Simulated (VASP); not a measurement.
# AlN (P6_3mc) in VASP: further runs

AlN is run at these levels: PBEsol; tasks: single point.

Everything below comes from runs of VASP 6.6.1. Logs are shortened: lines on timing, memory, paths and dates and some standing lists are left out, and cuts for length are marked.

## 1. The cell of the first run

It takes space group P6_3mc (No. 186, hexagonal). The conventional cell has a = 3.145 Å, b = 3.145 Å, c = 4.954 Å, α = 90.00°, β = 90.00°, γ = 120.00°. Within 2.5 Å of Al (site symmetry 3m) lie 4 N at 1.90 to 1.91 Å. N (site symmetry 3m) has 4 Al at 1.90 to 1.91 Å within 2.5 Å.

## 2. Single point, PBEsol (strained cell)

The input, INCAR:

```
SYSTEM = AlN
PREC     = Accurate       ! precision mode
ENCUT    = 600            ! plane-wave cutoff, eV
EDIFF    = 1E-6           ! SCF threshold, eV
ISMEAR   = 0              ! smearing method
SIGMA    = 0.02           ! smearing width, eV
LREAL    = .FALSE.        ! projectors in reciprocal space
LASPH    = .TRUE.         ! aspherical terms in the spheres
NELM     = 120            ! most SCF steps
ALGO     = Normal         ! electronic algorithm
ISIF     = 2              ! what is computed and relaxed
LWAVE    = .FALSE.        ! write WAVECAR
LCHARG   = .TRUE.         ! write CHGCAR
GGA      = PS             ! functional
LELF     = .TRUE.         ! ELF
LVHAR    = .TRUE.       
NBANDS   = 16             ! bands
GGA_COMPAT= .FALSE.
```

The input, KPOINTS:

```
regular mesh
0
G
  9 9 4
  0 0 0
```

The input, POSCAR:

```
AlN
1.0
    3.1449155735      0.0000000000      0.0000000000
   -1.5724577868      2.7235767794      0.0000000000
    0.0000000000      0.0000000000      4.9535078661
Al N
2 2
Direct
    0.3333333333      0.6666666667     -0.0014795330
    0.6666666667      0.3333333333      0.4985204670
    0.3333333333      0.6666666667      0.3834795330
    0.6666666667      0.3333333333      0.8834795330
```

Potentials or basis: VASP PAW PBE potentials, release 64 (Al, N).

Started as:

```sh
$ cat potpaw_PBE.64/Al/POTCAR potpaw_PBE.64/N/POTCAR > POTCAR
$ mpirun -np 1 vasp_std > vasp.out
```

OUTCAR:

```text
SYSTEM = AlN
   PREC = Accurate
   ENCUT = 600
   EDIFF = 1E-6
   ISMEAR = 0
   LREAL = .FALSE.
   LASPH = .TRUE.
   NELM = 120
   ISIF = 2
   GGA = PS

 ion  position               nearest neighbor table
   1  0.333  0.667  0.999-   4 1.90   4 1.90   4 1.90   3 1.91   2 3.07   2 3.07   2 3.07   2 3.07
                             2 3.07   2 3.07
   2  0.667  0.333  0.499-   3 1.90   3 1.90   3 1.90   4 1.91   1 3.07   1 3.07   1 3.07   1 3.07
                             1 3.07   1 3.07
   3  0.333  0.667  0.383-   2 1.90   2 1.90   2 1.90   1 1.91
   4  0.667  0.333  0.883-   1 1.90   1 1.90   1 1.90   2 1.91

  LATTYP: Found a hexagonal cell.
 ALAT       =     3.1449155735
 C/A-ratio  =     1.5750845294

  Lattice vectors:

 A1 = (   3.1449155735,   0.0000000000,   0.0000000000)
 A2 = (  -1.5724577868,   2.7235767794,   0.0000000000)
 A3 = (   0.0000000000,   0.0000000000,   4.9535078661)

Analysis of symmetry for initial positions (statically):
=====================================================================
 Subroutine PRICEL returns:
 Original cell was already a primitive cell.

 Routine SETGRP: Setting up the symmetry group for a
 hexagonal supercell.

 Subroutine GETGRP returns: Found 12 space group operations
 (whereof  6 operations were pure point group operations)
 out of a pool of 24 trial point group operations.

The static configuration has the point symmetry C_3v.
 The point group associated with its full space group is C_6v.

Analysis of symmetry for dynamics (positions and initial velocities):
=====================================================================
 Subroutine PRICEL returns:
 Original cell was already a primitive cell.

 Routine SETGRP: Setting up the symmetry group for a
 hexagonal supercell.

 Subroutine GETGRP returns: Found 12 space group operations
 (whereof  6 operations were pure point group operations)
 out of a pool of 24 trial point group operations.

The dynamic configuration has the point symmetry C_3v.
 The point group associated with its full space group is C_6v.

 Subroutine INISYM returns: Found 12 space group operations
 (whereof  6 operations are pure point group operations),
 and found     1 'primitive' translations

----------------------------------------------------------------------------------------

                                     Primitive cell

  volume of cell :      42.4289

  direct lattice vectors                    reciprocal lattice vectors
     3.144915574  0.000000000  0.000000000     0.317973560  0.183582120  0.000000000
    -1.572457787  2.723576779  0.000000000     0.000000000  0.367164241  0.000000000
     0.000000000  0.000000000  4.953507866     0.000000000  0.000000000  0.201877140

  length of vectors
     3.144915574  3.144915574  4.953507866     0.367164241  0.367164241  0.201877140

  position of ions in fractional coordinates (direct lattice)
     0.333333333  0.666666667  0.998520467
     0.666666667  0.333333333  0.498520467
     0.333333333  0.666666667  0.383479533
     0.666666667  0.333333333  0.883479533

  ion indices of the primitive-cell ions
   primitive index   ion index
                 1           1
                 2           2
                 3           3
                 4           4

----------------------------------------------------------------------------------------

 KPOINTS: regular mesh

Automatic generation of k-mesh.
 Grid dimensions read from file:
 generate k-points for:    9    9    4

 Generating k-lattice:

  Cartesian coordinates                     Fractional coordinates (reciprocal lattice)
     0.035330396  0.020398013  0.000000000     0.111111111  0.000000000  0.000000000
     0.000000000  0.040796027  0.000000000     0.000000000  0.111111111  0.000000000
     0.000000000  0.000000000  0.050469285     0.000000000  0.000000000  0.250000000

  Length of vectors
     0.040796027  0.040796027  0.050469285

  Shift w.r.t. Gamma in fractional coordinates (k-lattice)
     0.000000000  0.000000000  0.000000000

 Subroutine IBZKPT returns following result:
 ===========================================

 Found     36 irreducible k-points:

 Following reciprocal coordinates:
            Coordinates               Weight
  0.000000  0.000000  0.000000      1.000000
  0.111111  0.000000  0.000000      6.000000
  0.222222  0.000000  0.000000      6.000000
  0.333333 -0.000000  0.000000      6.000000
  0.444444  0.000000  0.000000      6.000000
  0.111111  0.111111  0.000000      6.000000
[... 16 lines left out ...]
  0.333333  0.222222  0.250000     24.000000
  0.333333  0.333333  0.250000      4.000000
 [... further k-points ...]
   k-points           NKPTS =     36   k-points in BZ     NKDIM =     36   number of bands    NBANDS=     16
   number of dos      NEDOS =    301   number of ions     NIONS =      4
   total plane-waves  NPLWV =  31360
   dimension x,y,z NGX =    28 NGY =   28 NGZ =   40
   dimension x,y,z NGXF=    56 NGYF=   56 NGZF=   80
   ions per type =               2   2
   NGX,Y,Z   is equivalent  to a cutoff of  14.80, 14.80, 13.42 a.u.
   NGXF,Y,Z  is equivalent  to a cutoff of  29.60, 29.60, 26.85 a.u.
 SYSTEM =  AlN
   PREC   = accura    normal or accurate (medium, high low for compatibility)
   ISTART =      0    job   : 0-new  1-cont  2-samecut
   ICHARG =      2    charge: 1-file 2-atom 10-const
   ISPIN  =      1    spin polarized calculation?
   LNONCOLLINEAR =      F non collinear calculations
   LSORBIT =      F    spin-orbit coupling
   LASPH  =      T    aspherical Exc in radial PAW
   ENCUT  =  600.0 eV  44.10 Ry    6.64 a.u.   6.28  6.28  9.89*2*pi/ulx,y,z
   NELM   =    120;   NELMIN=  2; NELMDL= -5     # of ELM steps
   EDIFF  = 0.1E-05   stopping-criterion for ELM
   LREAL  =      F    real-space projection
   EDIFFG = 0.1E-04   stopping-criterion for IOM
   NSW    =      0    number of steps for IOM
   IBRION =     -1    ionic relax: 0-MD 1-quasi-New 2-CG
   NFREE  =      0    steps in history (QN), initial steepest desc. (CG)
   ISIF   =      2    stress and relaxation
   ISYM   =      2    0-nonsym 1-usesym 2-fastsym
   POTIM  = 0.5000    time-step for ionic-motion
   TEBEG  =    0.0;   TEEND  =   0.0 temperature during run
   PSTRESS=    0.0 pullay stress
   NELECT =      16.0000    total number of electrons
   NUPDOWN=      -1.0000    fix difference up-down
   EMIN   =  10.00;   EMAX   =-10.00  energy-range for DOS
   EFERMI =   0.00;   METHOD = LEGACY
   ISMEAR =     0;   SIGMA  =   0.02  broadening in eV -4-tet -1-fermi 0-gaus
   EFERMI_NEDOS =   21; number of points for ismear=-14 and -15
   IALGO  =     38    algorithm
   IMIX   =      4    mixing-type and parameters
     AMIX     =   0.40;   BMIX     =  1.00
     AMIX_MAG =   1.60;   BMIX_MAG =  1.00
  volume/ion in A,a.u.               =      10.61        71.58
  Fermi-wavevector in a.u.,A,eV,Ry     =   1.182754  2.235081 19.033278  1.398906
  Thomas-Fermi vector in A             =   2.319002
   LORBIT       =      0    0 simple, 1 ext, 2 COOP (PROOUT), +10 PAW based schemes
   GGA     = PS    functional components
   LHFCALC =     F    Hartree Fock is set to
   AEXX    =    0.0000 exact exchange contribution
   IVDW    =     0    specifies the selected vdW correction
   LEPSILON=     F    determine dielectric tensor
   LRPA    =     F    only Hartree local field effects (RPA)
 non-spin polarized calculation
 Gauss-broadening in eV      SIGMA  =   0.02
  energy-cutoff  :      600.00
  volume of cell :       42.43
 maximum number of plane-waves:      1434
 NGX is ok and might be reduce to    28

 number of electron      16.0000000 magnetization

 Free energy of the ion-electron system (eV)
  ---------------------------------------------------
  ext. energy  EPLUGINS =         0.00000000
  ---------------------------------------------------
  free energy    TOTEN  =       -31.30439442 eV

  energy without entropy =      -31.30439442  energy(sigma->0) =      -31.30439442

 E-fermi :   6.1308     XC(G=0): -11.0389

 val. band max:        6.0162901866   @ k =   0.0000   0.0000   0.0000
 cond. band min:       9.9213073709   @ k =   0.0000   0.0000   0.0000
 fundamental gap:      3.9050171844
 Fermi energy:         6.1307723976

 k-point     1 :       0.0000    0.0000    0.0000
  band No.  band energies     occupation
      1      -9.1607      2.00000
      2      -6.9569      2.00000
      3      -0.0097      2.00000
      4       4.9673      2.00000
      5       4.9673      2.00000
      6       5.6645      2.00000
[... 8 lines left out ...]
     15      18.7112      0.00000
     16      19.1021      0.00000

 k-point     2 :       0.1111    0.0000    0.0000
  band No.  band energies     occupation
      1      -9.0072      2.00000
      2      -6.8746      2.00000
      3       0.1730      2.00000
      4       4.2726      2.00000
      5       4.7707      2.00000
      6       4.9893      2.00000
[... 8 lines left out ...]
     15      18.6291      0.00000
     16      18.7690      0.00000

 k-point     3 :       0.2222    0.0000    0.0000
  band No.  band energies     occupation
      1      -8.5714      2.00000
      2      -6.6706      2.00000
      3       0.7039      2.00000
      4       2.7988      2.00000
      5       3.7579      2.00000
      6       4.3668      2.00000
[... 8 lines left out ...]
     15      17.8931      0.00000
     16      18.4705      0.00000

 k-point     4 :       0.3333   -0.0000    0.0000
  band No.  band energies     occupation
      1      -7.9424      2.00000
      2      -6.4824      2.00000
      3       1.3992      2.00000
      4       1.5209      2.00000
      5       2.6124      2.00000
      6       3.9918      2.00000
[... 8 lines left out ...]
     15      17.8389      0.00000
     16      19.9176      0.00000
[... 324 lines left out ...]
 k-point    22 :       0.2222    0.2222    0.2500
  band No.  band energies     occupation
      1      -7.4501      2.00000
      2      -6.6096      2.00000
      3       1.1238      2.00000
      4       1.4722      2.00000
      5       3.1066      2.00000
      6       3.3585      2.00000
[... 8 lines left out ...]
     15      17.8677      0.00000
     16      20.2600      0.00000

 k-point    23 :       0.3333    0.2222    0.2500
  band No.  band energies     occupation
      1      -6.9706      2.00000
      2      -6.5545      2.00000
      3       0.8294      2.00000
      4       1.3466      2.00000
      5       2.3050      2.00000
      6       3.5101      2.00000
[... 8 lines left out ...]
     15      18.4403      0.00000
     16      20.4990      0.00000

 k-point    24 :       0.3333    0.3333    0.2500
  band No.  band energies     occupation
      1      -6.6681      2.00000
      2      -6.6681      2.00000
      3       1.3295      2.00000
      4       1.4486      2.00000
      5       1.4486      2.00000
      6       3.0017      2.00000
[... 8 lines left out ...]
     15      18.6810      0.00000
     16      20.9530      0.00000

 [... further k-points ...]

------------------------ aborting loop because EDIFF is reached ----------------------------------------

  FORCE on cell =-STRESS in cart. coord.  units (eV):
  Direction    XX          YY          ZZ          XY          YZ          ZX
  --------------------------------------------------------------------------------------
  -------------------------------------------------------------------------------------
  Total       -1.2109888     -1.2109888     -0.0670194      0.0000000      0.0000000     -0.0000000
  in kB      -45.7287405    -45.7287405     -2.5307532      0.0000000      0.0000000     -0.0000000
  external PRESSURE =     -31.3294114 kB  Pullay stress =       0.0000000 kB

 VOLUME and BASIS-vectors are now :
 -----------------------------------------------------------------------------
  energy-cutoff  :      600.00
  volume of cell :       42.43
      direct lattice vectors                 reciprocal lattice vectors
     3.144915574  0.000000000  0.000000000     0.317973560  0.183582120  0.000000000
    -1.572457787  2.723576779  0.000000000     0.000000000  0.367164241  0.000000000
     0.000000000  0.000000000  4.953507866     0.000000000  0.000000000  0.201877140

 POSITION                                       TOTAL-FORCE (eV/Angst)
 -----------------------------------------------------------------------------------
     -0.00000      1.81572      4.94618         0.000000      0.000000     -0.001105
      1.57246      0.90786      2.46943        -0.000000      0.000000     -0.001105
     -0.00000      1.81572      1.89957        -0.000000      0.000000      0.001105
      1.57246      0.90786      4.37632         0.000000     -0.000000      0.001105
 -----------------------------------------------------------------------------------
    total drift:                               -0.000000      0.000000     -0.000143

  FREE ENERGIE OF THE ION-ELECTRON SYSTEM (eV)
  ---------------------------------------------------
  free  energy   TOTEN  =       -31.3043944174 eV

  energy  without entropy=      -31.3043944174  energy(sigma->0) =      -31.30439442
```

It took 43 s on 1 thread of Intel Xeon 8259CL, shared host; peak memory 0.18 GiB.

What came out:

| Item | Value |
| --- | --- |
| Free energy | -31.3044 eV |
| Pressure | -3.1 GPa |
| Band gap on the k mesh | 3.90 eV |

Stress tensor (GPa, compression positive):
```
-4.57  0.00  0.00
 0.00 -4.57  0.00
 0.00  0.00 -0.25
```

Caveat: the cell differs from its parent crystal (strained cell); the cell stands under tension; the PAW data sets were made with another functional, which shifts forces and pressure a little.

[end of part 1 of 2]
